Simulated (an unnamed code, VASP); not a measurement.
**One calculation of LiNbO3, two programs**

The input INCAR:

```
PREC     = Accurate       # precision mode
ENCUT    = 520            # plane-wave cutoff, eV
EDIFF    = 1E-6           # SCF threshold, eV
ISMEAR   = 0              # smearing method
SIGMA    = 0.05           # smearing width, eV
LREAL    = F              # projectors in reciprocal space
LASPH    = T              # aspherical terms in the spheres
NELM     = 80             # most SCF steps
ALGO     = Normal         # electronic algorithm
ISIF     = 2              # what is computed and relaxed
LWAVE    = F              # write WAVECAR
LCHARG   = F              # write CHGCAR
GGA      = PE             # functional
NBANDS   = 45             # bands
```

File KPOINTS:

```
regular mesh
0
Gamma
  6 6 6
```

File POSCAR:

```
LiNbO3
1.0
    2.6482182834      1.5289495388      4.8448270756
   -2.6482182834      1.5289495388      4.8448270756
    0.0000000000     -3.0578990776      4.8448270756
Li Nb O
2 2 6
Direct
    0.2815913687      0.2815913687      0.2815913687
    0.7815913687      0.7815913687      0.7815913687
    0.0004900497      0.0004900497      0.0004900497
    0.5004900497      0.5004900497      0.5004900497
    0.1104619503      0.3580262714      0.7211003599
    0.7211003599      0.1104619503      0.3580262714
    0.3580262714      0.7211003599      0.1104619503
    0.2211003599      0.8580262714      0.6104619503
    0.8580262714      0.6104619503      0.2211003599
    0.6104619503      0.2211003599      0.8580262714
```

Input for the unnamed code:

```yaml
crystal:
  lattice:
    - [2.6482182834, 1.5289495388, 4.8448270756]
    - [-2.6482182834, 1.5289495388, 4.8448270756]
    - [0.0, -3.0578990776, 4.8448270756]
  atoms:
    - { symbol: Li, position: [0.2815913687, 0.2815913687, 0.2815913687] }
    - { symbol: Li, position: [0.7815913687, 0.7815913687, 0.7815913687] }
    - { symbol: Nb, position: [0.0004900497, 0.0004900497, 0.0004900497] }
    - { symbol: Nb, position: [0.5004900497, 0.5004900497, 0.5004900497] }
    - { symbol: O, position: [0.1104619503, 0.3580262714, 0.7211003599] }
    - { symbol: O, position: [0.7211003599, 0.1104619503, 0.3580262714] }
    - { symbol: O, position: [0.3580262714, 0.7211003599, 0.1104619503] }
    - { symbol: O, position: [0.2211003599, 0.8580262714, 0.6104619503] }
    - { symbol: O, position: [0.8580262714, 0.6104619503, 0.2211003599] }
    - { symbol: O, position: [0.6104619503, 0.2211003599, 0.8580262714] }
basis:
  ecutwfc: 520.0
kpoints:
  mp_grid: { grid: [6, 6, 6] }
hamiltonian:
  xc: pbe
  pseudopotentials: { kind: paw, paw: { folder: soft_1 } }
scf:
  occupations: { method: gaussian, width: 0.05 }
output:
  forces: true
  stress: true
  eigenvalues: true
```

Alike in both runs: task single point; functional PBE; k mesh 6 × 6 × 6; occupations gaussian, width 0.05 eV; no spin polarisation.

|  | VASP | unnamed code |
| --- | --- | --- |
| version | VASP 6.6.1 | unnamed code |
| potentials or method | VASP PAW PBE potentials, release 64 (Li_sv, Nb_sv, O) | scalar-relativistic, plane waves, PAW |
| plane-wave cutoff (eV) | 520 | 520 |
| valence electrons in the cell | 68 | 68 |

The unnamed code gave:

| Item | Value |
| --- | --- |
| gap on the k mesh at the Fermi level (eV) | 3.23 |
| least direct gap on the mesh (eV) | 3.24 |
| rms of the force components (eV/Å) | 0.445 |

Q: Which values does VASP return?

A: gap on the k mesh at the Fermi level (eV): 3.22; least direct gap on the mesh (eV): 3.23; rms of the force components (eV/Å): 0.442.

Atom by atom the forces differ by 0.008 eV/Å (rms over components).

Noted on VASP's run: the cutoff is under 1.25 times that of the potentials, so the pressure is a little rough.

Run times:

|  | unnamed code | VASP |
| --- | --- | --- |
| wall time | 5.7 s | not given |
| run on | 4 threads | 1 core |
| processor | Arm Neoverse V1 | AMD EPYC 9R45 (Zen 5) |
| launch command | `dft run input.yaml --threads 4 --pin off --max-ram 8192MiB --backend cpu --events-out ev --progress --plain --runs-dir out` | `mpirun -np 1 vasp_std > vasp.out` |

Each time is that of a single run on a host shared with other jobs, which can slow it. A time includes anything else that the run computed. The unnamed code was a development build.
